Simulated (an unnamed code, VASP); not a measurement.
# One calculation of Ga, two programs

```xyz
1
Lattice="0.0000 2.1015 2.1015 2.1015 0.0000 2.1015 2.1015 2.1015 0.0000" Properties=species:S:1:pos:R:3 pbc="T T T"
Ga    0.0000    0.0000    0.0000
```

Alike in both runs: task single point; functional LDA; k mesh 15 × 15 × 15; occupations fermi-dirac, width 0.1 eV; no spin polarisation.

|  | VASP | unnamed code |
| --- | --- | --- |
| version | VASP 6.6.1 | unnamed code |
| potentials or method | VASP PAW LDA potentials, release 64 (Ga_d), cutoff 520 eV | plane waves (420 eV) with PAW, scalar-relativistic |
| valence electrons in the cell | 13 | 13 |

|  | VASP | unnamed code | unnamed code less VASP |
| --- | --- | --- | --- |
| pressure (GPa) | -4.5 | -4.4 | +0.06 |

LDA's correlation is that of Perdew and Zunger in VASP and of Perdew and Wang (1992) in the unnamed code.

Run times:

|  | VASP | unnamed code |
| --- | --- | --- |
| wall time | not given | 1.1 s |
| run on | 1 core | 2 threads |
| processor | Intel Xeon 6975P-C (Granite Rapids) | Intel Xeon Platinum 8375C (Ice Lake) |
| launch command | `mpirun -np 1 vasp_std > vasp.out` | not recorded |

Each time is that of a single run on a shared host, so it is rough. A run may also have computed things that aren't shown. The unnamed code was a development build. These times show the scale of the cost.
